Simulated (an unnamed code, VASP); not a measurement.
## Two plane-wave programs on MgH

```xyz
4
Lattice="3.3627 0.0000 0.0000 0.0000 3.3627 0.0000 0.0000 0.0000 4.5163" Properties=species:S:1:pos:R:3 pbc="T T T"
Mg    0.0000    1.6813    0.0000
Mg    1.6813    0.0000    2.2581
H     1.6813    1.6813    1.1291
H     1.6813    1.6813    3.3872
```

Change from the starting cell: ordered vacancies on the anion sites of fluorite (P4_2/mmc, No. 131).

Alike in both runs: task relaxation of cell and atoms; functional PBE; k mesh 14 × 14 × 10; occupations gaussian, width 0.1 eV; no spin polarisation.

|  | VASP | unnamed code |
| --- | --- | --- |
| version | VASP 6.6.1 | unnamed code |
| potentials or method | VASP PAW PBE potentials, release 64 (Mg, H) | scalar-relativistic, plane waves, PAW |
| plane-wave cutoff (eV) | 600 | 420 |
| valence electrons in the cell | 6 | 22 |

```tsv
	VASP	unnamed code	unnamed code less VASP
gap on the k mesh at the Fermi level, each at its own relaxed structure (eV)	none	none	-
relaxed volume (Å³/atom)	12.69	12.74	+0.048
relaxed length of the cell vector where the two differ most in proportion (Å)	4.510	4.519	+0.0087
```

A gap of «none» marks a metal or a gap that the smearing closes. VASP's potentials hold 6 valence electrons a cell and the unnamed code's 22, so a difference there can come from the potentials and not from the codes.

Time and hardware:

|  | VASP | unnamed code |
| --- | --- | --- |
| wall time | not given | 24 s |
| run on | 1 core | 1 thread |
| processor | Intel Xeon 6975P-C (Granite Rapids) | Arm Neoverse V1 |
| launch command | `mpirun -np 1 vasp_std > vasp.out` | `dft run input.yaml --threads 1 --pin off --max-ram 2048MiB --backend cpu --events-out ev --progress --plain --runs-dir out` |

Each time is that of a single run on a shared host, so it is rough. The unnamed code's time covers its whole relaxation, of 3 steps. The unnamed code was a development build.
